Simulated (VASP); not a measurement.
Runs of VASP 6.6.1 on LaBi2ClO4. The structure is that of space group P4/mmm (No. 123), or close to it. The cells are those of the table. 

| cell | gap on the mesh (eV) | pressure (GPa) | largest force (eV/Å) |
| --- | --- | --- | --- |
| a = 3.880, b = 3.880, c = 9.077 Å, 8 atoms | 1.29 | 5.4 | 0.99 |
| a = 4.024, b = 4.024, c = 9.415 Å, 8 atoms | 1.25 | (a) | 0.63 |
| a = 3.989, b = 3.989, c = 9.333 Å, 8 atoms | 1.26 | -4.1 | 0.28 |
| a = 3.917, b = 3.917, c = 9.164 Å, 8 atoms | 1.28 | (b) | 0.52 |
| a = 3.953, b = 3.953, c = 9.249 Å, 8 atoms | 1.28 | -1.4 | 0.10 |

Alike in all rows: task single point; level PBEsol; potentials or basis VASP PAW PBE potentials, release 64 (La, Bi_d, Cl, O); no spin polarisation; k mesh 6 × 6 × 3; cutoff (eV) 520; smearing gaussian 0.01 eV.

Estimate the missing entries.

(a) -6.5; (b) 1.7.

Caveats: the PAW data sets were made with another functional, which shifts forces and pressure a little; spin-orbit coupling is left out, which moves the levels of the heavy elements; the cell stands under tension (at least some runs); the cell stands under pressure (at least some runs).

A k mesh can miss the band edges, and the runs leave out spin-orbit coupling on Bi, La.

Timing: 5 timed runs behind this (PBEsol single point; inputs of 8 atoms) needed 2.6 to 3.6 min of wall time each (median 2.8 min), on one MPI rank of Intel Xeon Platinum 8488C (Sapphire Rapids). Launch command: `mpirun -np 1 vasp_std > vasp.out`. The hosts were shared, so the times are rough.
